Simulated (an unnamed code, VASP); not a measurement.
## Be2Se: VASP beside the unnamed code

```xyz
3
Lattice="0.0000 2.7663 2.7663 2.7663 0.0000 2.7663 2.7663 2.7663 0.0000" Properties=species:S:1:pos:R:3 pbc="T T T"
Be    4.1494    4.1494    4.1494
Be    2.7663    2.7663    2.7663
Se    0.0000    0.0000    0.0000
```

Change from the starting cell: species swapped into the Cu2Se type (F-43m, No. 216).

Alike in both runs: functional PBE; k mesh 6 × 6 × 6; occupations gaussian, width 0.1 eV; no spin polarisation.

The unnamed code relaxed the structure, and its values are those at the end. VASP's run is a single point on that final structure, the one shown.

|  | VASP | unnamed code |
| --- | --- | --- |
| version | VASP 6.6.1 | unnamed code |
| potentials or method | VASP PAW PBE potentials, release 64 (Be, Se) | scalar-relativistic, plane waves, PAW |
| plane-wave cutoff (eV) | 520 | 420 |
| valence electrons in the cell | 10 | 20 |

```tsv
	VASP	unnamed code	unnamed code less VASP
gap on the k mesh at the Fermi level (eV)	0.07	0.07	+0.002
least direct gap on the mesh (eV)	0.08	0.08	0.000
pressure (GPa)	0.2	0.2	-0.06
```

VASP's potentials hold 10 valence electrons a cell and the unnamed code's 20, so a difference there can come from the potentials and not from the codes.

Time and hardware:

- unnamed code: 3.5 s of wall time on 1 thread of an AMD EPYC 7R43 (Zen 3), started by `dft run input.yaml --threads 1 --pin off --max-ram 2560MiB --backend cpu --events-out ev --progress --plain --runs-dir out`.

Each time is that of a single run on a shared host, so it is rough. The unnamed code's time covers its whole relaxation, of 4 steps. The unnamed code was a development build. These times show the scale of the cost.
